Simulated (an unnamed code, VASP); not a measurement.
## Two plane-wave programs on TePb

INCAR

```
  PREC = Accurate
  ENCUT = 500
  EDIFF = 1E-6
  ISMEAR = 0
  SIGMA = 0.02
  LREAL = F
  LASPH = T
  NELM = 120
  ALGO = Normal
  ISIF = 2
  LWAVE = F
  LCHARG = T
  GGA = PE
  IVDW = 12
  LELF = T
  LVHAR = T
  NBANDS = 17
  GGA_COMPAT = F
```

KPOINTS

```
regular mesh
0
Gamma
  8 8 8
```

File POSCAR:

```
TePb
1.0
    0.0000000000      3.1347159840      3.1347159840
    3.1347159840      0.0000000000      3.1347159840
    3.1347159840      3.1347159840      0.0000000000
Te Pb
1 1
Direct
    0.5000000000      0.5000000000      0.5000000000
    0.0000000000      0.0000000000      0.0000000000
```

Input for the unnamed code:

```yaml
crystal:
  lattice:
    - [0.0, 3.134715984, 3.134715984]
    - [3.134715984, 0.0, 3.134715984]
    - [3.134715984, 3.134715984, 0.0]
  atoms:
    - { symbol: Te, position: [0.5, 0.5, 0.5] }
    - { symbol: Pb, position: [0.0, 0.0, 0.0] }
basis:
  ecutwfc: 420
kpoints:
  mp_grid: { grid: [8, 8, 8] }
hamiltonian:
  xc: pbe
  dispersion: d3bj
  pseudopotentials: { kind: paw }
scf:
  occupations: { method: gaussian, width: 0.02 }
output:
  forces: true
  stress: true
  eigenvalues: true
```

Alike in both runs: task single point; functional PBE; dispersion D3(BJ); k mesh 8 × 8 × 8; occupations gaussian, width 0.02 eV; no spin polarisation.

|  | VASP | unnamed code |
| --- | --- | --- |
| version | VASP 6.6.1 | unnamed code |
| potentials or method | VASP PAW PBE potentials, release 64 (Te, Pb_d) | scalar-relativistic, plane waves, PAW |
| plane-wave cutoff (eV) | 500 | 420 |
| valence electrons in the cell | 20 | 30 |

|  | VASP | unnamed code | unnamed code less VASP |
| --- | --- | --- | --- |
| gap on the k mesh at the Fermi level (eV) | 0.51 | 0.51 | -0.006 |
| least direct gap on the mesh (eV) | 0.51 | 0.51 | -0.006 |
| pressure (GPa) | 5.0 | 5.1 | +0.05 |

VASP's potentials hold 20 valence electrons a cell and the unnamed code's 30, so a difference there can come from the potentials and not from the codes.

Spin-orbit coupling is off throughout.

How long it took:

|  | unnamed code | VASP |
| --- | --- | --- |
| wall time | 0.78 s | not given |
| run on | 4 threads | 1 core |
| processor | Arm Neoverse V1 | Intel Xeon Platinum 8259CL (Skylake/Cascade Lake) |
| launch command | `dft run input.yaml --threads 4 --pin off --max-ram 10240MiB --backend cpu --events-out ev --progress --plain --runs-dir out` | `mpirun -np 1 vasp_std > vasp.out` |

Each time is that of a single run on a host shared with other jobs, which can slow it. A time includes anything else that the run computed. The unnamed code was a development build. These times show the scale of the cost.
